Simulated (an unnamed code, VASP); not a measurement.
# Two plane-wave programs on Nb12AsH3

Contents of INCAR:

```
SYSTEM = Nb12AsH3
PREC     = Accurate       ! precision mode
ENCUT    = 400            ! plane-wave cutoff, eV
EDIFF    = 1E-6           ! SCF threshold, eV
ISMEAR   = 0              ! smearing method
SIGMA    = 0.1            ! smearing width, eV
LREAL    = .False.        ! projectors in reciprocal space
LASPH    = .True.         ! aspherical terms in the spheres
NELM     = 120            ! most SCF steps
ALGO     = Normal         ! electronic algorithm
ISIF     = 2              ! what is computed and relaxed
LWAVE    = .False.        ! write WAVECAR
LCHARG   = .False.        ! write CHGCAR
LDIPOL   = .True.       
IDIPOL   = 3            
DIPOL    = 0.5 0.5 0.476
GGA      = PE             ! functional
IVDW     = 12             ! dispersion correction
NBANDS   = 96             ! bands
GGA_COMPAT= .False.      
NELMDL   = -8
```

KPOINTS

```
Automatic mesh
0
Gamma
  4 4 1
  0 0 0
```

The input POSCAR:

```
Nb12AsH3
1.0
    5.6581536282      0.0000000000      0.0000000000
   -1.8860512094      5.3345583993      0.0000000000
    0.0000000000      0.0000000000     23.4889630918
Nb As H
12 1 3
Direct
    0.2500000000      0.2500000000      0.3405854898
    0.2500000000      0.7500000000      0.3405854898
    0.7500000000      0.2500000000      0.3405854898
    0.7500000000      0.7500000000      0.3405854898
    0.4996603623      0.4992014885      0.4370766301
    0.4986854391     -0.0015642001      0.4366264892
   -0.0013478236      0.4973077508      0.4367492560
   -0.0025211873     -0.0040879813      0.4370747931
    0.7604247554      0.7607372595      0.5395317966
    0.7407595522      0.2582709062      0.5387998112
    0.2584251395      0.7337673581      0.5366357850
    0.2379097506      0.2353801524      0.5338301006
    0.4803674322      0.4718749968      0.6175081800
    0.9431109710      1.0713826783      0.5808824669
    0.9467926678      0.5684224432      0.5773276843
    0.5571017902      0.9431168128      0.5756794925
```

Input for the unnamed code:

```yaml
crystal:
  lattice:
    - [5.6581536282, 0.0, 0.0]
    - [-1.8860512094, 5.3345583993, 0.0]
    - [0.0, 0.0, 23.4889630918]
  atoms:
    - { symbol: Nb, position: [0.25, 0.25, 0.3405854898] }
    - { symbol: Nb, position: [0.25, 0.75, 0.3405854898] }
    - { symbol: Nb, position: [0.75, 0.25, 0.3405854898] }
    - { symbol: Nb, position: [0.75, 0.75, 0.3405854898] }
    - { symbol: Nb, position: [0.4996603623, 0.4992014885, 0.4370766301] }
    - { symbol: Nb, position: [0.4986854391, -0.0015642001, 0.4366264892] }
    - { symbol: Nb, position: [-0.0013478236, 0.4973077508, 0.436749256] }
    - { symbol: Nb, position: [-0.0025211873, -0.0040879813, 0.4370747931] }
    - { symbol: Nb, position: [0.7604247554, 0.7607372595, 0.5395317966] }
    - { symbol: Nb, position: [0.7407595522, 0.2582709062, 0.5387998112] }
    - { symbol: Nb, position: [0.2584251395, 0.7337673581, 0.536635785] }
    - { symbol: Nb, position: [0.2379097506, 0.2353801524, 0.5338301006] }
    - { symbol: As, position: [0.4803674322, 0.4718749968, 0.61750818] }
    - { symbol: H, position: [0.943110971, 1.0713826783, 0.5808824669] }
    - { symbol: H, position: [0.9467926678, 0.5684224432, 0.5773276843] }
    - { symbol: H, position: [0.5571017902, 0.9431168128, 0.5756794925] }
basis:
  ecutwfc: 420
kpoints:
  mp_grid: { grid: [4, 4, 1] }
hamiltonian:
  xc: pbe
  dispersion: d3bj
scf:
  occupations: { method: gaussian, width: 0.1 }
output:
  forces: true
  eigenvalues: true
  write_density: true
  volumetric_format: npy
efield:
  axis: 3
  dipole_correction: true
  ramp_width: 0.04
```

Alike in both runs: task single point; functional PBE; dispersion D3(BJ); k mesh 4 × 4 × 1; occupations gaussian, width 0.1 eV; no spin polarisation.

|  | VASP | unnamed code |
| --- | --- | --- |
| version | VASP 6.6.1 | unnamed code |
| potentials or method | VASP PAW PBE potentials, release 64 (Nb_sv, As, H) | scalar-relativistic, plane waves, PAW |
| plane-wave cutoff (eV) | 400 | 420 |
| valence electrons in the cell | 164 | 174 |

The unnamed code gave:

```
gap on the k mesh at the Fermi level (eV) : none
rms of the force components (eV/Å)        : 0.012
```

Estimate VASP's values.

gap on the k mesh at the Fermi level (eV): none; rms of the force components (eV/Å): 0.013.

Atom by atom the forces differ by 0.006 eV/Å (rms over components). A gap of «none» marks a metal or a gap that the smearing closes. VASP's potentials hold 164 valence electrons a cell and the unnamed code's 174, so a difference there can come from the potentials and not from the codes.

How long it took:

- unnamed code: 21 s of wall time on 4 threads of an Arm Neoverse V2, started by `dft run input.yaml --threads 4 --pin off --max-ram 10240MiB --backend cpu --events-out ev --progress --plain --runs-dir out`.

Each run was timed once on a host shared with other jobs, which can slow it. A run may also have computed things that aren't shown. The unnamed code was a development build.
